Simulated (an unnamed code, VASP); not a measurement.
# Two plane-wave programs on InAs

Contents of POSCAR:

```
InAs
1.0
    0.0980939371      3.0610466959      3.0610466959
    3.0610466959      0.0980939371      3.0610466959
    3.0610466959      3.0610466959      0.0980939371
In As
1 1
Direct
    0.0027203211      0.0027203211      0.0027203211
    0.2472796789      0.2472796789      0.2472796789
```

INCAR.step1

```
PREC     = Accurate       # precision mode
ENCUT    = 560            # plane-wave cutoff, eV
ISMEAR   = -1             # smearing method
SIGMA    = 0.02           # smearing width, eV
LREAL    = False          # projectors in reciprocal space
LASPH    = True           # aspherical terms in the spheres
NELM     = 120            # most SCF steps
NBANDS   = 21             # bands
GGA      = PE             # functional
ALGO     = Normal         # electronic algorithm
EDIFF    = 1E-5           # SCF threshold, eV
LWAVE    = True           # write WAVECAR
LCHARG   = False          # write CHGCAR
GGA_COMPAT= False
```

The input INCAR.step2:

```
PREC     = Accurate       # precision mode
ENCUT    = 560            # plane-wave cutoff, eV
EDIFF    = 1E-6           # SCF threshold, eV
ISMEAR   = -1             # smearing method
SIGMA    = 0.02           # smearing width, eV
LREAL    = False          # projectors in reciprocal space
LASPH    = True           # aspherical terms in the spheres
NELM     = 120            # most SCF steps
ALGO     = Normal         # electronic algorithm
ISIF     = 2              # what is computed and relaxed
LWAVE    = False          # write WAVECAR
LCHARG   = False          # write CHGCAR
METAGGA  = R2SCAN         # meta-GGA
LMIXTAU  = True         
NBANDS   = 21             # bands
ISTART   = 1            
GGA_COMPAT= False
```

KPOINTS

```
regular mesh
0
Gamma
  8 8 8
```

Input for the unnamed code:

```yaml
crystal:
  lattice:
    - [0.0980939371, 3.0610466959, 3.0610466959]
    - [3.0610466959, 0.0980939371, 3.0610466959]
    - [3.0610466959, 3.0610466959, 0.0980939371]
  atoms:
    - { symbol: In, position: [0.0027203211, 0.0027203211, 0.0027203211] }
    - { symbol: As, position: [0.2472796789, 0.2472796789, 0.2472796789] }
kpoints:
  mp_grid: { grid: [8, 8, 8] }
  band_path:
    path:
      - [0.0, 0.0, 0.0]
      - [-0.5, -0.5, 0.0]
      - [-0.375, -0.375, 0.25]
      - [-0.375, 0.0, 0.375]
      - [0.0, 0.0, 0.5]
      - [-0.5, -0.25, 0.25]
      - [-0.022868, -0.022868, -0.022868]
    npoints: 1
hamiltonian:
  xc: r2scan
scf:
  occupations: { method: fermi_dirac, width: 0.02 }
  n_extra_bands: 4
output:
  forces: true
  stress: true
  eigenvalues: true
```

Change from the starting cell: epitaxial_111 strain -3.0%.

Alike in both runs: task single point; functional r2SCAN; k mesh 8 × 8 × 8; occupations fermi-dirac, width 0.02 eV; no spin polarisation.

|  | VASP | unnamed code |
| --- | --- | --- |
| version | VASP 6.6.1 | unnamed code |
| potentials or method | VASP PAW PBE potentials, release 64 (In_d, As_d) | plane waves, PAW |
| plane-wave cutoff (eV) | 560 | 500 |
| valence electrons in the cell | 28 | 28 |

The unnamed code gave:

- pressure (GPa): 2.7
- traceless stress, the component that is largest in VASP (GPa): -1.34

Task: What did VASP give for the same quantities?

Result: Pressure (GPa): 2.7; traceless stress, the component that is largest in VASP (GPa): -1.35.

VASP's potentials were made for PBE, not for r2SCAN. With one functional, cell and mesh, what is left measures potentials, basis and numerics.

Run times:

|  | unnamed code | VASP |
| --- | --- | --- |
| wall time | 5.7 s | not given |
| run on | 2 threads | 1 core |
| processor | AMD EPYC 7R13 (Zen 3) | Intel Xeon Platinum 8259CL (Skylake/Cascade Lake) |
| launch command | `dft run input.yaml --threads 2 --pin off --max-ram 20275MiB --backend cpu --events-out ev --progress --plain --runs-dir out` | `mpirun -np 1 vasp_std > vasp.out` |

Each time is that of a single run on a host shared with other jobs, which can slow it. A time includes anything else that the run computed. The unnamed code was a development build.
